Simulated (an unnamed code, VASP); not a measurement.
Two plane-wave programs on TiSn2Te4

```
Ti Sn Te
1.0
     5.34967    0.00000    0.00000
    -2.67483    4.63295    0.00000
     0.00000    0.00000    8.43940
Ti Sn Te
1 2 4
Direct
  0.00000 0.00000 0.45618
  0.00000 0.00000 0.79012
  0.00000 0.00000 0.12262
  0.33333 0.66667 0.45622
  0.66667 0.33333 0.45622
  0.33333 0.66667 0.95457
  0.66667 0.33333 0.95457
```

Alike in both runs: functional PBE; k mesh 4 × 4 × 2; occupations gaussian, width 0.2 eV; no spin polarisation.

The unnamed code relaxed the structure, and its values are those at the end. VASP's run is a single point on that final structure, the one shown.

```csv
,VASP,unnamed code
version,VASP 6.6.1,unnamed code
potentials or method,"VASP PAW PBE potentials, release 64 (Ti_sv, Sn_d, Te)","scalar-relativistic, plane waves, PAW"
plane-wave cutoff (eV),500,420
valence electrons in the cell,64,104
```

```tsv
	VASP	unnamed code	unnamed code less VASP
gap on the k mesh at the Fermi level (eV)	none	none	-
pressure (GPa)	0.0	0.0	+0.02
rms of the force components (eV/Å)	0.004	0.004	-0.0005
```

A gap of «none» marks a metal or a gap that the smearing closes. With one functional, cell and mesh, what is left measures potentials, basis and numerics. VASP's potentials hold 64 valence electrons a cell and the unnamed code's 104, so a difference there can come from the potentials and not from the codes.

The k mesh is coarse, so the values compare programs but aren't converged. Spin-orbit coupling is off throughout.

Run times:

|  | unnamed code | VASP |
| --- | --- | --- |
| wall time | 196 s | not given |
| run on | 1 thread | 1 core |
| processor | AMD EPYC 7R43 (Zen 3) | Intel Xeon (Emerald Rapids) |
| launch command | `dft run input.yaml --threads 1 --pin off --max-ram 2560MiB --backend cpu --events-out ev --progress --plain --runs-dir out` | `mpirun -np 1 vasp_std > vasp.out` |

Each run was timed once on a host shared with other jobs, which can slow it. The unnamed code's time covers its whole relaxation, of 15 steps. The unnamed code was a development build. These times show the scale of the cost.
